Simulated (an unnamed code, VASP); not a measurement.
**Zn2GeN2: VASP beside the unnamed code**

```
Zn Ge N
1.0
     4.10846    0.00000    0.00000
    -2.05423    3.55803    0.00000
     0.00000    0.00000    6.09493
Zn Ge N
2 1 2
Direct
  0.33333 0.66667 0.00000
  0.66667 0.33333 0.00000
  0.00000 0.00000 0.50000
  0.00000 0.00000 0.21173
  0.00000 0.00000 0.78827
```

Alike in both runs: functional PBE; k mesh 6 × 6 × 4; occupations gaussian, width 0.1 eV; no spin polarisation.

The unnamed code relaxed the structure, and its values are those at the end. VASP's run is a single point on that final structure, the one shown.

|  | VASP | unnamed code |
| --- | --- | --- |
| version | VASP 6.6.1 | unnamed code |
| potentials or method | VASP PAW PBE potentials, release 64 (Zn, Ge_d, N) | scalar-relativistic, plane waves, PAW |
| plane-wave cutoff (eV) | 520 | 420 |
| valence electrons in the cell | 48 | 48 |

The unnamed code gave:

| Quantity | Value |
| --- | --- |
| gap on the k mesh at the Fermi level (eV) | none |
| pressure (GPa) | 0.0 |
| rms of the force components (eV/Å) | 0.000 |

Problem. What did VASP give for the same quantities?

Solution. gap on the k mesh at the Fermi level (eV): none; pressure (GPa): 0.0; rms of the force components (eV/Å): 0.026.

A gap of «none» marks a metal or a gap that the smearing closes. The functional is the same, so the differences come from potentials, cutoffs and numerics.

Run times:

|  | VASP | unnamed code |
| --- | --- | --- |
| wall time | not given | 72 s |
| run on | 1 core | 1 thread |
| processor | virtual AMD Turin | Intel Xeon at 2.5 GHz (Skylake/Cascade Lake) |
| launch command | `mpirun -np 1 vasp_std > vasp.out` | `dft run input.yaml --threads 1 --pin off --max-ram 2560MiB --backend cpu --events-out ev --progress --plain --runs-dir out` |

Each time is that of a single run on a shared host, so it is rough. The unnamed code's time covers its whole relaxation, of 11 steps. The unnamed code was a development build.
